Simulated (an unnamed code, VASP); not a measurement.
BeTe in VASP and in the unnamed code

File INCAR:

```
ALGO = Normal ; EDIFF = 1E-6
ENCUT = 520 ; GGA = PE
ISIF = 2 ; ISMEAR = -1
LASPH = T ; LCHARG = T
LELF = T ; LREAL = F
LVHAR = T ; LWAVE = F
NBANDS = 11 ; NELM = 60
PREC = Accurate ; SIGMA = 0.02
```

KPOINTS

```
k-points
0
Gamma
  8 8 8
```

Contents of POSCAR:

```
BeTe
1.0
    0.1051982663      2.8206769467      2.8206769467
    2.8206769467      0.1051982663      2.8206769467
    2.8206769467      2.8206769467      0.1051982663
Be Te
1 1
Direct
    0.0023134397      0.0023134397      0.0023134397
    0.2476865603      0.2476865603      0.2476865603
```

Input for the unnamed code:

```yaml
crystal:
  lattice:
    - [0.1051982663, 2.8206769467, 2.8206769467]
    - [2.8206769467, 0.1051982663, 2.8206769467]
    - [2.8206769467, 2.8206769467, 0.1051982663]
  atoms:
    - { symbol: Be, position: [0.0023134397, 0.0023134397, 0.0023134397] }
    - { symbol: Te, position: [0.2476865603, 0.2476865603, 0.2476865603] }
kpoints:
  mp_grid: { grid: [8, 8, 8] }
  band_path:
    path:
      - [0.0, 0.0, 0.0]
      - [-0.5, -0.5, 0.0]
      - [-0.375, -0.375, 0.25]
      - [-0.375, 0.0, 0.375]
      - [0.0, 0.0, 0.5]
      - [-0.5, -0.25, 0.25]
      - [0.0, 0.5, 0.5]
    npoints: 1
hamiltonian:
  xc: pbe
scf:
  occupations: { method: fermi_dirac, width: 0.02 }
  n_extra_bands: 4
output:
  forces: true
  stress: true
  eigenvalues: true
  write_density: true
  write_potential: true
  elf: true
  volumetric_format: npy
```

Change from the starting cell: epitaxial_111 strain -4.0%.

Alike in both runs: task single point; functional PBE; k mesh 8 × 8 × 8; occupations fermi-dirac, width 0.02 eV; no spin polarisation.

|  | VASP | unnamed code |
| --- | --- | --- |
| version | VASP 6.6.1 | unnamed code |
| potentials or method | VASP PAW PBE potentials, release 64 (Be, Te) | plane waves, PAW |
| plane-wave cutoff (eV) | 520 | 420 |
| valence electrons in the cell | 8 | 18 |

The unnamed code gave:

| Property | Result |
| --- | --- |
| gap on the k mesh at the Fermi level (eV) | 1.59 |
| pressure (GPa) | 4.6 |
| traceless stress, the component that is largest in VASP (GPa) | -2.17 |
| rms of the force components (eV/Å) | 0.009 |

Which values does VASP return?

gap on the k mesh at the Fermi level (eV): 1.57; pressure (GPa): 4.8; traceless stress, the component that is largest in VASP (GPa): -2.17; rms of the force components (eV/Å): 0.012.

Atom by atom the forces differ by 0.003 eV/Å (rms over components). The functional is the same, so the differences come from potentials, cutoffs and numerics. VASP's potentials hold 8 valence electrons a cell and the unnamed code's 18, so a difference there can come from the potentials and not from the codes.

Spin-orbit coupling is off throughout.

Run times:

|  | VASP | unnamed code |
| --- | --- | --- |
| wall time | not given | 1.8 s |
| run on | 1 core | 2 threads |
| processor | Intel Xeon Platinum 8559C (Emerald Rapids) | AMD EPYC 7R13 (Zen 3) |
| launch command | `mpirun -np 1 vasp_std > vasp.out` | `dft run input.yaml --threads 2 --pin off --max-ram 18432MiB --backend cpu --events-out ev --progress --plain --runs-dir out` |

Each run was timed once on a shared host, so it is rough. A time includes anything else that the run computed. The unnamed code was a development build. These times show the scale of the cost.
